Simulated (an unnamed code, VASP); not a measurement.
# One calculation of Bi, two programs

```
Bi
1.0
     2.27300    1.31232    3.95400
    -2.27300    1.31232    3.95400
     0.00000   -2.62463    3.95400
Bi
2
Cartesian
  0.0000 0.0000 2.7744
  0.0000 0.0000 9.0876
```

Alike in both runs: task single point; functional PBE; k mesh 11 × 11 × 11; occupations fermi-dirac, width 0.03 eV; no spin polarisation.

```csv
,VASP,unnamed code
version,VASP 6.6.1,unnamed code
potentials or method,"VASP PAW PBE potentials, release 64 (Bi_d), cutoff 520 eV","all-electron LAPW, scalar-relativistic"
```

The unnamed code gave:

* pressure (GPa): 1.8
* traceless stress, the component that is largest in VASP (GPa): 0.08
* rms of the force components (eV/Å): 0.111

Task: What did VASP give for the same quantities?

Result: Pressure (GPa): 1.7; traceless stress, the component that is largest in VASP (GPa): 0.08; rms of the force components (eV/Å): 0.114.

Atom by atom the forces differ by 0.004 eV/Å (rms over components). The unnamed code ran all-electron here, and VASP with PAW potentials.

Neither program's run includes spin-orbit coupling.

How long it took:

- unnamed code: 51 s of wall time on 1 thread (processor not recorded), started by `dft run input.yaml --threads 1 --pin off --max-ram 2048MiB --backend cpu --events-out ev --progress --plain --runs-dir out`.

Each time is that of a single run on a host shared with other jobs, which can slow it. A time includes anything else that the run computed. The unnamed code was a development build.
